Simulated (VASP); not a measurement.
# Tl3B2As3 (P6mm) in VASP: single point with PBE

Aim: the single point of Tl3B2As3 with PBE.

Program: VASP 6.6.1. These are calculated values, not measurements. Logs are shortened: lines on timing, memory, paths and dates and some standing lists are left out, and cuts for length are marked.

## (1) The cell of the first run

Symmetry: P6mm, No. 183, hexagonal system. The conventional cell has a = 5.842 Å, b = 5.842 Å, c = 6.004 Å, α = 90.00°, β = 90.00°, γ = 120.00°. Within 3.8 Å of Tl (site symmetry 2mm) lie 4 Tl at 2.92 Å and 4 B at 2.98 to 3.67 Å and 2 As at 2.99 to 3.02 Å. B (site symmetry 6mm) has 1 B at 1.62 Å within 2.2 Å. Within 2.2 Å of B (site symmetry 6mm) lie 1 B at 1.62 Å. As (site symmetry 2mm) has 4 As at 2.92 Å and 2 Tl at 2.99 to 3.02 Å and 4 B at 3.03 to 3.79 Å within 3.8 Å.

The cell was generated, and may not be a known phase.

## (2) Single point, PBE

INCAR

```
ALGO = Normal
EDIFF = 1E-6
ENCUT = 500
GGA = PE
GGA_COMPAT = False
ISIF = 2
ISMEAR = 0
LASPH = True
LCHARG = True
LELF = True
LREAL = False
LVHAR = True
LWAVE = False
NBANDS = 40
NELM = 120
PREC = Accurate
SIGMA = 0.2
```

KPOINTS

```
k-points
0
Gamma
  3 3 3
```

POSCAR

```
Tl3B2As3
1.0
    5.8415880130      0.0000000000      0.0000000000
   -2.9207940065      5.0589636177      0.0000000000
    0.0000000000      0.0000000000      6.0040697080
Tl B As
3 2 3
Direct
    0.5000000000      0.0000000000      0.5948103774
    0.0000000000      0.5000000000      0.5948103774
    0.5000000000      0.5000000000      0.5948103774
    0.0000000000      0.0000000000      0.9648646367
    0.0000000000      0.0000000000      0.6945107281
    0.5000000000      0.0000000000      0.0972184676
    0.0000000000      0.5000000000      0.0972184676
    0.5000000000      0.5000000000      0.0972184676
```

Potentials or basis: VASP PAW PBE potentials, release 64 (Tl_d, B, As).

Command:

```bash
$ cat potpaw_PBE.64/Tl_d/POTCAR potpaw_PBE.64/B/POTCAR potpaw_PBE.64/As/POTCAR > POTCAR
$ mpirun -np 1 vasp_std > vasp.out
```

OUTCAR:

```text
EDIFF = 1E-6
   ENCUT = 500
   GGA = PE
   ISIF = 2
   ISMEAR = 0
   LASPH = True
   LREAL = False
   NELM = 120
   PREC = Accurate

 ion  position               nearest neighbor table
   1  0.500  0.000  0.595-   2 2.92   3 2.92   3 2.92   2 2.92   5 2.98   5 2.98   6 2.99   6 3.02

   2  0.000  0.500  0.595-   1 2.92   1 2.92   3 2.92   3 2.92   5 2.98   5 2.98   7 2.99   7 3.02

   3  0.500  0.500  0.595-   1 2.92   1 2.92   2 2.92   2 2.92   5 2.98   5 2.98   8 2.99   8 3.02

   4  0.000  0.000  0.965-   5 1.62
   5  0.000  0.000  0.695-   4 1.62   3 2.98   2 2.98   2 2.98   3 2.98   1 2.98   1 2.98
   6  0.500  0.000  0.097-   7 2.92   8 2.92   8 2.92   7 2.92   1 2.99   1 3.02
   7  0.000  0.500  0.097-   6 2.92   6 2.92   8 2.92   8 2.92   2 2.99   2 3.02
   8  0.500  0.500  0.097-   6 2.92   6 2.92   7 2.92   7 2.92   3 2.99   3 3.02

  LATTYP: Found a hexagonal cell.
 ALAT       =     5.8415880130
 C/A-ratio  =     1.0278146447

  Lattice vectors:

 A1 = (   5.8415880130,   0.0000000000,   0.0000000000)
 A2 = (  -2.9207940065,   5.0589636177,   0.0000000000)
 A3 = (   0.0000000000,   0.0000000000,   6.0040697080)

Analysis of symmetry for initial positions (statically):
=====================================================================
 Subroutine PRICEL returns:
 Original cell was already a primitive cell.

 Routine SETGRP: Setting up the symmetry group for a
 hexagonal supercell.

 Subroutine GETGRP returns: Found 12 space group operations
 (whereof 12 operations were pure point group operations)
 out of a pool of 24 trial point group operations.

The static configuration has the point symmetry C_6v.

Analysis of symmetry for dynamics (positions and initial velocities):
=====================================================================
 Subroutine PRICEL returns:
 Original cell was already a primitive cell.

 Routine SETGRP: Setting up the symmetry group for a
 hexagonal supercell.

 Subroutine GETGRP returns: Found 12 space group operations
 (whereof 12 operations were pure point group operations)
 out of a pool of 24 trial point group operations.

The dynamic configuration has the point symmetry C_6v.

 Subroutine INISYM returns: Found 12 space group operations
 (whereof 12 operations are pure point group operations),
 and found     1 'primitive' translations

----------------------------------------------------------------------------------------

                                     Primitive cell

  volume of cell :     177.4346

  direct lattice vectors                    reciprocal lattice vectors
     5.841588013  0.000000000  0.000000000     0.171186328  0.098834472  0.000000000
    -2.920794006  5.058963618  0.000000000     0.000000000  0.197668945  0.000000000
     0.000000000  0.000000000  6.004069708     0.000000000  0.000000000  0.166553696

  length of vectors
     5.841588013  5.841588013  6.004069708     0.197668945  0.197668945  0.166553696

  position of ions in fractional coordinates (direct lattice)
     0.500000000  0.000000000  0.594810377
     0.000000000  0.500000000  0.594810377
     0.500000000  0.500000000  0.594810377
     0.000000000  0.000000000  0.964864637
     0.000000000  0.000000000  0.694510728
     0.500000000  0.000000000  0.097218468
     0.000000000  0.500000000  0.097218468
     0.500000000  0.500000000  0.097218468

  ion indices of the primitive-cell ions
   primitive index   ion index
                 1           1
                 2           2
                 3           3
                 4           4
                 5           5
                 6           6
                 7           7
                 8           8

----------------------------------------------------------------------------------------

 KPOINTS: k-points

Automatic generation of k-mesh.
 Grid dimensions read from file:
 generate k-points for:    3    3    3

 Generating k-lattice:

  Cartesian coordinates                     Fractional coordinates (reciprocal lattice)
     0.057062109  0.032944824  0.000000000     0.333333333  0.000000000  0.000000000
     0.000000000  0.065889648  0.000000000     0.000000000  0.333333333  0.000000000
     0.000000000  0.000000000  0.055517899     0.000000000  0.000000000  0.333333333

  Length of vectors
     0.065889648  0.065889648  0.055517899

  Shift w.r.t. Gamma in fractional coordinates (k-lattice)
     0.000000000  0.000000000  0.000000000

 Subroutine IBZKPT returns following result:
 ===========================================

 Found      6 irreducible k-points:

 Following reciprocal coordinates:
            Coordinates               Weight
  0.000000  0.000000  0.000000      1.000000
  0.333333  0.000000  0.000000      6.000000
  0.333333  0.333333  0.000000      2.000000
  0.000000  0.000000  0.333333      2.000000
  0.333333  0.000000  0.333333     12.000000
  0.333333  0.333333  0.333333      4.000000
   k-points           NKPTS =      6   k-points in BZ     NKDIM =      6   number of bands    NBANDS=     40
   number of dos      NEDOS =    301   number of ions     NIONS =      8
   total plane-waves  NPLWV = 110592
   dimension x,y,z NGX =    48 NGY =   48 NGZ =   48
   dimension x,y,z NGXF=    96 NGYF=   96 NGZF=   96
   ions per type =               3   2   3
   NGX,Y,Z   is equivalent  to a cutoff of  13.66, 13.66, 13.29 a.u.
   NGXF,Y,Z  is equivalent  to a cutoff of  27.32, 27.32, 26.58 a.u.
 SYSTEM =  unknown system
   PREC   = accura    normal or accurate (medium, high low for compatibility)
   ISTART =      0    job   : 0-new  1-cont  2-samecut
   ICHARG =      2    charge: 1-file 2-atom 10-const
   ISPIN  =      1    spin polarized calculation?
   LNONCOLLINEAR =      F non collinear calculations
   LSORBIT =      F    spin-orbit coupling
   LASPH  =      T    aspherical Exc in radial PAW
   ENCUT  =  500.0 eV  36.75 Ry    6.06 a.u.  10.65 10.65 10.95*2*pi/ulx,y,z
   NELM   =    120;   NELMIN=  2; NELMDL= -5     # of ELM steps
   EDIFF  = 0.1E-05   stopping-criterion for ELM
   LREAL  =      F    real-space projection
   EDIFFG = 0.1E-04   stopping-criterion for IOM
   NSW    =      0    number of steps for IOM
   IBRION =     -1    ionic relax: 0-MD 1-quasi-New 2-CG
   NFREE  =      0    steps in history (QN), initial steepest desc. (CG)
   ISIF   =      2    stress and relaxation
   ISYM   =      2    0-nonsym 1-usesym 2-fastsym
   POTIM  = 0.5000    time-step for ionic-motion
   TEBEG  =    0.0;   TEEND  =   0.0 temperature during run
   PSTRESS=    0.0 pullay stress
   NELECT =      60.0000    total number of electrons
   NUPDOWN=      -1.0000    fix difference up-down
   EMIN   =  10.00;   EMAX   =-10.00  energy-range for DOS
   EFERMI =   0.00;   METHOD = LEGACY
   ISMEAR =     0;   SIGMA  =   0.20  broadening in eV -4-tet -1-fermi 0-gaus
   EFERMI_NEDOS =   21; number of points for ismear=-14 and -15
   IALGO  =     38    algorithm
   IMIX   =      4    mixing-type and parameters
     AMIX     =   0.40;   BMIX     =  1.00
     AMIX_MAG =   1.60;   BMIX_MAG =  1.00
  volume/ion in A,a.u.               =      22.18       149.67
  Fermi-wavevector in a.u.,A,eV,Ry     =   1.140545  2.155318 17.699049  1.300843
  Thomas-Fermi vector in A             =   2.277247
   LORBIT       =      0    0 simple, 1 ext, 2 COOP (PROOUT), +10 PAW based schemes
   GGA     = PE    functional components
   LHFCALC =     F    Hartree Fock is set to
   AEXX    =    0.0000 exact exchange contribution
   IVDW    =     0    specifies the selected vdW correction
   LEPSILON=     F    determine dielectric tensor
   LRPA    =     F    only Hartree local field effects (RPA)
 non-spin polarized calculation
 Gauss-broadening in eV      SIGMA  =   0.20
  energy-cutoff  :      500.00
  volume of cell :      177.43
 maximum number of plane-waves:      4545
 NGX is ok and might be reduce to    42

 number of electron      59.9999995 magnetization

 Free energy of the ion-electron system (eV)
  ---------------------------------------------------
  ext. energy  EPLUGINS =         0.00000000
  ---------------------------------------------------
  free energy    TOTEN  =       -26.11781272 eV

  energy without entropy =      -26.00583598  energy(sigma->0) =      -26.06182435

 E-fermi :   5.2282     XC(G=0):  -9.9770

 val. band max:        5.2036430254   @ k =   0.3333   0.0000   0.3333
 cond. band min:       5.3886739245   @ k =   0.3333   0.0000   0.0000
 fundamental gap:      0.1850308990
 Fermi energy:         5.2282290381

 k-point     1 :       0.0000    0.0000    0.0000
  band No.  band energies     occupation
      1      -7.8851      2.00000
      2      -7.8555      2.00000
      3      -7.3559      2.00000
      4      -7.3559      2.00000
      5      -7.0316      2.00000
      6      -6.6978      2.00000
[... 32 lines left out ...]
     39       9.6665      0.00000
     40      10.1370      0.00000

 k-point     2 :       0.3333    0.0000    0.0000
  band No.  band energies     occupation
      1      -7.5925      2.00000
      2      -7.4420      2.00000
      3      -7.2094      2.00000
      4      -6.9711      2.00000
      5      -6.8856      2.00000
      6      -6.6322      2.00000
[... 32 lines left out ...]
     39      10.0960      0.00000
     40      10.5604      0.00000

 k-point     3 :       0.3333    0.3333    0.0000
  band No.  band energies     occupation
      1      -7.1464      2.00000
      2      -7.1464      2.00000
      3      -7.1075      2.00000
      4      -6.8605      2.00000
      5      -6.8605      2.00000
      6      -6.6738      2.00000
[... 32 lines left out ...]
     39      10.2846      0.00000
     40      10.8660      0.00000

 k-point     4 :       0.0000    0.0000    0.3333
  band No.  band energies     occupation
      1      -7.8827      2.00000
      2      -7.6196      2.00000
      3      -7.3554      2.00000
      4      -7.3554      2.00000
      5      -7.0420      2.00000
      6      -6.7546      2.00000
[... 32 lines left out ...]
     39       9.9107      0.00000
     40      10.8093      0.00000

 k-point     5 :       0.3333    0.0000    0.3333
  band No.  band energies     occupation
      1      -7.5752      2.00000
      2      -7.2265      2.00000
      3      -7.1879      2.00000
      4      -6.9681      2.00000
      5      -6.9067      2.00000
      6      -6.6041      2.00000
[... 32 lines left out ...]
     39       9.4570      0.00000
     40       9.4704      0.00000

 k-point     6 :       0.3333    0.3333    0.3333
  band No.  band energies     occupation
      1      -7.1074      2.00000
      2      -7.0870      2.00000
      3      -7.0870      2.00000
      4      -6.7753      2.00000
      5      -6.7753      2.00000
      6      -6.6140      2.00000
[... 32 lines left out ...]
     39       8.5428      0.00000
     40       9.7338      0.00000

------------------------ aborting loop because EDIFF is reached ----------------------------------------

  FORCE on cell =-STRESS in cart. coord.  units (eV):
  Direction    XX          YY          ZZ          XY          YZ          ZX
  --------------------------------------------------------------------------------------
  -------------------------------------------------------------------------------------
  Total       -0.0664902     -0.0664902      0.0874848      0.0000000     -0.0000000      0.0000000
  in kB       -0.6003856     -0.6003856      0.7899599      0.0000000     -0.0000000      0.0000000
  external PRESSURE =      -0.1369371 kB  Pullay stress =       0.0000000 kB

 VOLUME and BASIS-vectors are now :
 -----------------------------------------------------------------------------
  energy-cutoff  :      500.00
  volume of cell :      177.43
      direct lattice vectors                 reciprocal lattice vectors
     5.841588013  0.000000000  0.000000000     0.171186328  0.098834472  0.000000000
    -2.920794006  5.058963618  0.000000000     0.000000000  0.197668945  0.000000000
     0.000000000  0.000000000  6.004069708     0.000000000  0.000000000  0.166553696

 POSITION                                       TOTAL-FORCE (eV/Angst)
 -----------------------------------------------------------------------------------
      2.92079      0.00000      3.57128         0.000000      0.000000      0.000533
     -1.46040      2.52948      3.57128         0.000000     -0.000000      0.000533
      1.46040      2.52948      3.57128         0.000000     -0.000000      0.000533
      0.00000      0.00000      5.79311        -0.000000      0.000000      0.022911
      0.00000      0.00000      4.16989        -0.000000      0.000000     -0.020980
      2.92079      0.00000      0.58371         0.000000      0.000000     -0.001177
     -1.46040      2.52948      0.58371         0.000000      0.000000     -0.001177
      1.46040      2.52948      0.58371         0.000000      0.000000     -0.001177
 -----------------------------------------------------------------------------------
    total drift:                                0.000000      0.000000     -0.000016

  FREE ENERGIE OF THE ION-ELECTRON SYSTEM (eV)
  ---------------------------------------------------
  free  energy   TOTEN  =       -26.1178127156 eV

  energy  without entropy=      -26.0058359766  energy(sigma->0) =      -26.06182435
```

It took 64 s on 1 thread of Intel Xeon 8481C, shared host; peak memory 0.33 GiB.

Results:

| Item | Value |
| --- | --- |
| Free energy | -26.1178 eV |
| Pressure | 0.0 GPa |
| Largest force | 0.023 eV/Å |
| Band gap on the k mesh | zero (bands 30 and 31 overlap by 1.24 eV) |

Forces on the atoms (eV/Å):
```
Tl   0.000  0.000  0.001
Tl   0.000  0.000  0.001
Tl   0.000  0.000  0.001
B    0.000  0.000  0.023
B    0.000  0.000 -0.021
As   0.000  0.000 -0.001
As   0.000  0.000 -0.001
As   0.000  0.000 -0.001
```

Stress tensor (GPa, compression positive):
```
-0.06  0.00  0.00
 0.00 -0.06  0.00
 0.00  0.00  0.08
```

Caveat: the k points lie up to 0.41 Å⁻¹ apart, too coarse for converged energies and pressures of a metal; spin-orbit coupling is left out, which moves the levels of the heavy elements.

The gap in the log of VASP goes by the Fermi energy; the results here count the filled bands.